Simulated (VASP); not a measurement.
Wanted: the native input for a VASP 6.6.1 run.

| Property | Result |
| --- | --- |
| Task | single point |
| Functional | PBEsol |
| Potentials or basis | VASP PAW PBE potentials, release 64 (In_d, Sb) |
| Cutoff | 520 eV |
| k mesh | 6 × 6 × 4 |
| Occupations | gaussian, width 0.1 eV |
| Spin | no spin polarisation |
| Dipole correction | no |
| Further INCAR settings | ALGO = Fast; EDIFF = 1e-06; NBANDS = 40 |

The structure of In2Sb lies in POSCAR:

```
In2Sb
1.0
    5.3799042018      0.0000000000      0.0000000000
   -2.6899521009      4.6591337087      0.0000000000
    0.0000000000      0.0000000000      6.7225520000
In Sb
4 2
Direct
    0.6666666700      0.3333333300      0.2500000000
    0.3333333300      0.6666666700      0.7500000000
    0.0000000000      0.0000000000      0.5000000000
    0.0000000000      0.0000000000      0.0000000000
    0.6666666700      0.3333333300      0.7500000000
    0.3333333300      0.6666666700      0.2500000000
```

These files were run (other wordings do the same):

INCAR

```
SYSTEM = In2Sb
ALGO     = Fast           ! electronic algorithm
EDIFF    = 1E-6           ! SCF threshold, eV
ENCUT    = 520            ! plane-wave cutoff, eV
GGA      = PS             ! functional
ISIF     = 2              ! what is computed and relaxed
ISMEAR   = 0              ! smearing method
LASPH    = .True.         ! aspherical terms in the spheres
LCHARG   = .False.        ! write CHGCAR
LREAL    = .False.        ! projectors in reciprocal space
LWAVE    = .False.        ! write WAVECAR
NBANDS   = 40             ! bands
NELM     = 80             ! most SCF steps
PREC     = Accurate       ! precision mode
SIGMA    = 0.1            ! smearing width, eV
```

KPOINTS

```
k-points
0
Gamma
  6 6 4
  0 0 0
```

Potentials or basis: VASP PAW PBE potentials, release 64 (In_d, Sb).

The run is started by

```sh
$ cat potpaw_PBE.64/In_d/POTCAR potpaw_PBE.64/Sb/POTCAR > POTCAR
$ mpirun -np 1 vasp_std > vasp.out
```

Results of the run:

```
Pressure               : -2.4 GPa
Band gap on the k mesh : zero (bands 31 and 32 overlap by 1.72 eV)
```

Caveat: the PAW data sets were made with another functional, which shifts forces and pressure a little; spin-orbit coupling is left out, which moves the levels of the heavy elements.

Run time: 92 s on 1 thread of AMD EPYC 9R45 (Zen 5), with other jobs on the host, peak memory 0.3 GiB.
